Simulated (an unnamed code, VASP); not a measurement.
# Two plane-wave programs on Se

```
Se
1.0
     5.98017    0.00000    0.00000
     0.00000    5.98017    0.00000
     0.00000    0.00000    5.98017
Se
8
Direct
  0.50000 0.50000 0.50000
  0.00000 0.00000 0.00000
  0.25000 0.00000 0.50000
  0.50000 0.25000 0.00000
  0.50000 0.75000 0.00000
  0.75000 0.00000 0.50000
  0.00000 0.50000 0.75000
  0.00000 0.50000 0.25000
```

Alike in both runs: task single point; functional PBE; k mesh 4 × 4 × 4; occupations gaussian, width 0.1 eV; no spin polarisation.

|  | VASP | unnamed code |
| --- | --- | --- |
| version | VASP 6.6.1 | unnamed code |
| potentials or method | VASP PAW PBE potentials, release 64 (Se) | scalar-relativistic, plane waves, PAW |
| plane-wave cutoff (eV) | 520 | 420 |
| valence electrons in the cell | 48 | 128 |

|  | VASP | unnamed code | unnamed code less VASP |
| --- | --- | --- | --- |
| gap on the k mesh at the Fermi level (eV) | none | none | - |
| pressure (GPa) | -9.1 | -9.1 | +0.01 |

A gap of «none» marks a metal or a gap that the smearing closes. With one functional, cell and mesh, what is left measures potentials, basis and numerics. VASP's potentials hold 48 valence electrons a cell and the unnamed code's 128, so a difference there can come from the potentials and not from the codes.
